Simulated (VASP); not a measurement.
# NaH (R-3m) in VASP: notebook

The runs below take NaH through single point, with LDA.

Everything below comes from runs of VASP 6.6.1. Logs are shortened: lines on timing, memory, paths and dates and some standing lists are left out, and cuts for length are marked.

### 1 The cell of the first run

The structure is trigonal, space group R-3m (No. 166). The conventional cell has a = 4.282 Å, b = 4.282 Å, c = 4.877 Å, α = 90.00°, β = 90.00°, γ = 120.00°. Within 3.2 Å of Na (site symmetry -3m) lie 8 H at 2.44 to 2.60 Å and 6 Na at 2.96 Å. Within 3.2 Å of H (site symmetry -3m) lie 8 Na at 2.44 to 2.60 Å and 6 H at 2.96 Å.

### 2 Single point, LDA

INCAR reads:

```
SYSTEM = NaH
PREC = Accurate
ENCUT = 520
EDIFF = 1E-6
ISMEAR = 0
SIGMA = 0.05
LREAL = .FALSE.
LASPH = .TRUE.
NELM = 80
ALGO = Normal
ISIF = 2
LWAVE = .FALSE.
LCHARG = .FALSE.
GGA = CA
NBANDS = 11
```

KPOINTS reads:

```
Automatic mesh
0
G
  12 12 12
  0 0 0
```

POSCAR reads:

```
NaH
1.0
    2.9568395492     -0.0706412179     -0.0706412179
   -0.0706412179      2.9568395492     -0.0706412179
   -0.0706412179     -0.0706412179      2.9568395492
Na H
1 1
Direct
    0.0000000000      0.0000000000      0.0000000000
    0.5000000000      0.5000000000      0.5000000000
```

Potentials or basis: VASP PAW LDA potentials, release 64 (Na_pv, H).

Launch:

```
$ cat potpaw_LDA.64/Na_pv/POTCAR potpaw_LDA.64/H/POTCAR > POTCAR
$ mpirun -np 1 vasp_std > vasp.out
```

OUTCAR:

```text
SYSTEM = NaH
   PREC = Accurate
   ENCUT = 520
   EDIFF = 1E-6
   ISMEAR = 0
   LREAL = .FALSE.
   LASPH = .TRUE.
   NELM = 80
   ISIF = 2
   GGA = CA

 ion  position               nearest neighbor table
   1  0.000  0.000  0.000-
   2  0.500  0.500  0.500-

  LATTYP: Found a trigonal (rhomboedric) cell.
 ALAT       =     2.9585267420
 COS(alpha) =    -0.0471569688

  Lattice vectors:

 A1 = (   2.9568395492,  -0.0706412179,  -0.0706412179)
 A2 = (  -0.0706412179,   2.9568395492,  -0.0706412179)
 A3 = (  -0.0706412179,  -0.0706412179,   2.9568395492)

Analysis of symmetry for initial positions (statically):
=====================================================================
 Subroutine PRICEL returns:
 Original cell was already a primitive cell.

 Routine SETGRP: Setting up the symmetry group for a
 trigonal (rhombohedral) supercell.

 Subroutine GETGRP returns: Found 12 space group operations
 (whereof 12 operations were pure point group operations)
 out of a pool of 12 trial point group operations.

The static configuration has the point symmetry D_3d.

Analysis of symmetry for dynamics (positions and initial velocities):
=====================================================================
 Subroutine PRICEL returns:
 Original cell was already a primitive cell.

 Routine SETGRP: Setting up the symmetry group for a
 trigonal (rhombohedral) supercell.

 Subroutine GETGRP returns: Found 12 space group operations
 (whereof 12 operations were pure point group operations)
 out of a pool of 12 trial point group operations.

The dynamic configuration has the point symmetry D_3d.

 Subroutine INISYM returns: Found 12 space group operations
 (whereof 12 operations are pure point group operations),
 and found     1 'primitive' translations

----------------------------------------------------------------------------------------

                                     Primitive cell

  volume of cell :      25.8064

  direct lattice vectors                    reciprocal lattice vectors
     2.956839549 -0.070641218 -0.070641218     0.338594919  0.008287288  0.008287288
    -0.070641218  2.956839549 -0.070641218     0.008287288  0.338594919  0.008287288
    -0.070641218 -0.070641218  2.956839549     0.008287288  0.008287288  0.338594919

  length of vectors
     2.958526742  2.958526742  2.958526742     0.338797694  0.338797694  0.338797694

  position of ions in fractional coordinates (direct lattice)
     0.000000000  0.000000000  0.000000000
     0.500000000  0.500000000  0.500000000

  ion indices of the primitive-cell ions
   primitive index   ion index
                 1           1
                 2           2

----------------------------------------------------------------------------------------

 KPOINTS: Automatic mesh

Automatic generation of k-mesh.
 Grid dimensions read from file:
 generate k-points for:   12   12   12

 Generating k-lattice:

  Cartesian coordinates                     Fractional coordinates (reciprocal lattice)
     0.028216243  0.000690607  0.000690607     0.083333333 -0.000000000 -0.000000000
     0.000690607  0.028216243  0.000690607    -0.000000000  0.083333333 -0.000000000
     0.000690607  0.000690607  0.028216243    -0.000000000 -0.000000000  0.083333333

  Length of vectors
     0.028233141  0.028233141  0.028233141

  Shift w.r.t. Gamma in fractional coordinates (k-lattice)
     0.000000000  0.000000000  0.000000000

 Subroutine IBZKPT returns following result:
 ===========================================

 Found    189 irreducible k-points:

 Following reciprocal coordinates:
            Coordinates               Weight
  0.000000  0.000000  0.000000      1.000000
  0.083333 -0.000000 -0.000000      6.000000
  0.166667 -0.000000 -0.000000      6.000000
  0.250000 -0.000000 -0.000000      6.000000
  0.333333 -0.000000 -0.000000      6.000000
  0.416667 -0.000000 -0.000000      6.000000
[... 16 lines left out ...]
  0.500000  0.166667 -0.000000     12.000000
 -0.416667  0.166667  0.000000     12.000000
 [... further k-points ...]
   k-points           NKPTS =    189   k-points in BZ     NKDIM =    189   number of bands    NBANDS=     11
   number of dos      NEDOS =    301   number of ions     NIONS =      2
   total plane-waves  NPLWV =  13824
   dimension x,y,z NGX =    24 NGY =   24 NGZ =   24
   dimension x,y,z NGXF=    48 NGYF=   48 NGZF=   48
   ions per type =               1   1
   NGX,Y,Z   is equivalent  to a cutoff of  13.49, 13.49, 13.49 a.u.
   NGXF,Y,Z  is equivalent  to a cutoff of  26.97, 26.97, 26.97 a.u.
 SYSTEM =  NaH
   PREC   = accura    normal or accurate (medium, high low for compatibility)
   ISTART =      0    job   : 0-new  1-cont  2-samecut
   ICHARG =      2    charge: 1-file 2-atom 10-const
   ISPIN  =      1    spin polarized calculation?
   LNONCOLLINEAR =      F non collinear calculations
   LSORBIT =      F    spin-orbit coupling
   LASPH  =      T    aspherical Exc in radial PAW
   ENCUT  =  520.0 eV  38.22 Ry    6.18 a.u.   5.50  5.50  5.50*2*pi/ulx,y,z
   NELM   =     80;   NELMIN=  2; NELMDL= -5     # of ELM steps
   EDIFF  = 0.1E-05   stopping-criterion for ELM
   LREAL  =      F    real-space projection
[... 7 lines left out ...]
   TEBEG  =    0.0;   TEEND  =   0.0 temperature during run
   PSTRESS=    0.0 pullay stress
   NELECT =       8.0000    total number of electrons
   NUPDOWN=      -1.0000    fix difference up-down
   EMIN   =  10.00;   EMAX   =-10.00  energy-range for DOS
   EFERMI =   0.00;   METHOD = LEGACY
   ISMEAR =     0;   SIGMA  =   0.05  broadening in eV -4-tet -1-fermi 0-gaus
   EFERMI_NEDOS =   21; number of points for ismear=-14 and -15
   IALGO  =     38    algorithm
   IMIX   =      4    mixing-type and parameters
     AMIX     =   0.40;   BMIX     =  1.00
     AMIX_MAG =   1.60;   BMIX_MAG =  1.00
  volume/ion in A,a.u.               =      12.90        87.08
  Fermi-wavevector in a.u.,A,eV,Ry     =   1.107973  2.093765 16.702564  1.227604
  Thomas-Fermi vector in A             =   2.244494
   LORBIT       =      0    0 simple, 1 ext, 2 COOP (PROOUT), +10 PAW based schemes
   GGA     = CA    functional components
   LHFCALC =     F    Hartree Fock is set to
   AEXX    =    0.0000 exact exchange contribution
   IVDW    =     0    specifies the selected vdW correction
   LEPSILON=     F    determine dielectric tensor
   LRPA    =     F    only Hartree local field effects (RPA)
 non-spin polarized calculation
 Gauss-broadening in eV      SIGMA  =   0.05
  energy-cutoff  :      520.00
  volume of cell :       25.81
 maximum number of plane-waves:       708
 NGX is ok and might be reduce to    24

 number of electron       8.0000007 magnetization

 Free energy of the ion-electron system (eV)
  ---------------------------------------------------
  ext. energy  EPLUGINS =         0.00000000
  ---------------------------------------------------
  free energy    TOTEN  =        -5.09671451 eV

  energy without entropy =       -5.09671451  energy(sigma->0) =       -5.09671451

 E-fermi :   1.4815     XC(G=0):  -8.6156

 val. band max:        1.2450481505   @ k =   0.5000   0.5000   0.5000
 cond. band min:       1.8819431041   @ k =   0.5000  -0.0000  -0.0000
 fundamental gap:      0.6368949536
 Fermi energy:         1.4814598791

 k-point     1 :       0.0000    0.0000    0.0000
  band No.  band energies     occupation
      1     -23.3965      2.00000
      2     -23.3965      2.00000
      3     -23.3841      2.00000
      4      -4.8896      2.00000
      5       9.7585      0.00000
      6      11.7943      0.00000
      7      11.7943      0.00000
      8      13.3630      0.00000
      9      13.4214      0.00000
     10      13.4214      0.00000
     11      25.7926      0.00000

 k-point     2 :       0.0833   -0.0000   -0.0000
  band No.  band energies     occupation
      1     -23.4068      2.00000
      2     -23.3955      2.00000
      3     -23.3853      2.00000
      4      -4.7782      2.00000
      5       9.0883      0.00000
      6      10.9395      0.00000
      7      11.8975      0.00000
      8      13.4634      0.00000
      9      13.5186      0.00000
     10      15.1826      0.00000
     11      24.4424      0.00000

 k-point     3 :       0.1667   -0.0000   -0.0000
  band No.  band energies     occupation
      1     -23.4397      2.00000
      2     -23.3926      2.00000
      3     -23.3835      2.00000
      4      -4.4506      2.00000
      5       7.2721      0.00000
      6      10.8605      0.00000
      7      12.2034      0.00000
      8      13.7069      0.00000
      9      13.8097      0.00000
     10      17.8177      0.00000
     11      22.4881      0.00000

 k-point     4 :       0.2500   -0.0000   -0.0000
  band No.  band energies     occupation
      1     -23.4855      2.00000
      2     -23.3887      2.00000
      3     -23.3797      2.00000
      4      -3.9287      2.00000
      5       5.3736      0.00000
      6      11.1193      0.00000
      7      12.6985      0.00000
      8      14.0935      0.00000
      9      14.2906      0.00000
     10      20.5804      0.00000
     11      20.6558      0.00000
[... 239 lines left out ...]
 k-point    22 :       0.4167    0.1667   -0.0000
  band No.  band energies     occupation
      1     -23.5572      2.00000
      2     -23.4211      2.00000
      3     -23.3732      2.00000
      4      -2.2071      2.00000
      5       2.7985      0.00000
      6       9.1619      0.00000
      7      12.9816      0.00000
      8      15.2937      0.00000
      9      15.7395      0.00000
     10      19.0779      0.00000
     11      19.5008      0.00000

 k-point    23 :       0.5000    0.1667   -0.0000
  band No.  band energies     occupation
      1     -23.5688      2.00000
      2     -23.4192      2.00000
      3     -23.3722      2.00000
      4      -1.9568      2.00000
      5       2.3768      0.00000
      6       9.6110      0.00000
      7      12.9810      0.00000
      8      14.6779      0.00000
      9      15.8984      0.00000
     10      18.8961      0.00000
     11      19.0616      0.00000

 k-point    24 :      -0.4167    0.1667    0.0000
  band No.  band energies     occupation
      1     -23.5568      2.00000
      2     -23.4198      2.00000
      3     -23.3732      2.00000
      4      -2.3079      2.00000
      5       2.9624      0.00000
      6       9.6166      0.00000
      7      12.7467      0.00000
      8      14.8310      0.00000
      9      15.5510      0.00000
     10      18.5753      0.00000
     11      19.4676      0.00000

 [... further k-points ...]
[... 5 lines left out ...]
  --------------------------------------------------------------------------------------
  -------------------------------------------------------------------------------------
  Total       -0.3178506     -0.3178506     -0.3178506     -0.0317033     -0.0317033     -0.0317033
  in kB      -19.7336088    -19.7336088    -19.7336088     -1.9682821     -1.9682821     -1.9682821
  external PRESSURE =     -19.7336088 kB  Pullay stress =       0.0000000 kB

 VOLUME and BASIS-vectors are now :
 -----------------------------------------------------------------------------
  energy-cutoff  :      520.00
  volume of cell :       25.81
      direct lattice vectors                 reciprocal lattice vectors
     2.956839549 -0.070641218 -0.070641218     0.338594919  0.008287288  0.008287288
    -0.070641218  2.956839549 -0.070641218     0.008287288  0.338594919  0.008287288
    -0.070641218 -0.070641218  2.956839549     0.008287288  0.008287288  0.338594919

 POSITION                                       TOTAL-FORCE (eV/Angst)
 -----------------------------------------------------------------------------------
      0.00000      0.00000      0.00000         0.000000     -0.000000      0.000000
      1.40778      1.40778      1.40778        -0.000000      0.000000     -0.000000
 -----------------------------------------------------------------------------------
    total drift:                                0.000000      0.000000      0.000000

  FREE ENERGIE OF THE ION-ELECTRON SYSTEM (eV)
  ---------------------------------------------------
  free  energy   TOTEN  =        -5.0967145149 eV

  energy  without entropy=       -5.0967145149  energy(sigma->0) =       -5.09671451
```

Wall time 21 s (1 thread of Intel Xeon Platinum 8259CL at 2.50GHz (Skylake/Cascade Lake), shared host); peak memory 0.15 GiB.

What came out:

| Item | Value |
| --- | --- |
| Free energy | -5.0967 eV |
| Pressure | -2.0 GPa |
| Band gap on the k mesh | 0.64 eV (least direct gap 4.15 eV) |

### 3 Single point, LDA

INCAR reads:

```
SYSTEM = NaH
PREC     = Accurate       ! precision mode
ENCUT    = 520            ! plane-wave cutoff, eV
EDIFF    = 1E-6           ! SCF threshold, eV
ISMEAR   = 0              ! smearing method
SIGMA    = 0.05           ! smearing width, eV
LREAL    = .FALSE.        ! projectors in reciprocal space
LASPH    = .TRUE.         ! aspherical terms in the spheres
NELM     = 60             ! most SCF steps
ALGO     = Normal         ! electronic algorithm
ISIF     = 2              ! what is computed and relaxed
LWAVE    = .FALSE.        ! write WAVECAR
LCHARG   = .FALSE.        ! write CHGCAR
GGA      = CA             ! functional
NBANDS   = 11             ! bands
```

KPOINTS reads:

```
regular mesh
0
G
  12 12 12
  0 0 0
```

POSCAR reads:

```
NaH
1.0
    2.9570857537      0.0768074222      0.0768074222
    0.0768074222      2.9570857537      0.0768074222
    0.0768074222      0.0768074222      2.9570857537
Na H
1 1
Direct
    0.0000000000      0.0000000000      0.0000000000
    0.5000000000      0.5000000000      0.5000000000
```

Potentials or basis: VASP PAW LDA potentials, release 64 (Na_pv, H).

Launch:

```
$ cat potpaw_LDA.64/Na_pv/POTCAR potpaw_LDA.64/H/POTCAR > POTCAR
$ mpirun -np 1 vasp_std > vasp.out
```

Wall time 22 s (1 thread of Intel Xeon Platinum 8259CL at 2.50GHz (Skylake/Cascade Lake), shared host); peak memory 0.15 GiB.

Results (log left out):

```
Free energy            : -5.0991 eV
Pressure               : -2.0 GPa
Band gap on the k mesh : 0.65 eV (least direct gap 4.16 eV)
```

Stress tensor (GPa, compression positive):
```
-1.98  0.45  0.45
 0.45 -1.98  0.45
 0.45  0.45 -1.98
```

Levels at points of the mesh, in eV from the valence-band top:
```csv
k point,band 1,band 2,band 3,band 4,band 5,band 6,band 7,band 8,band 9
"(0.00, 0.00, 0.00)",-24.63,-24.62,-24.62,-6.12,8.53,10.57,10.57,12.15,12.15
"(0.50, 0.00, 0.00)",-24.81,-24.61,-24.60,-3.50,0.65,10.60,13.09,14.34,14.73
"(0.50, 0.50, 0.00)",-24.79,-24.76,-24.59,-1.78,3.52,4.33,6.39,14.24,17.99
"(0.50, 0.50, 0.50)",-24.77,-24.73,-24.73,0.00,5.88,6.94,6.94,7.88,9.12
```

 A k mesh can miss the band edges.
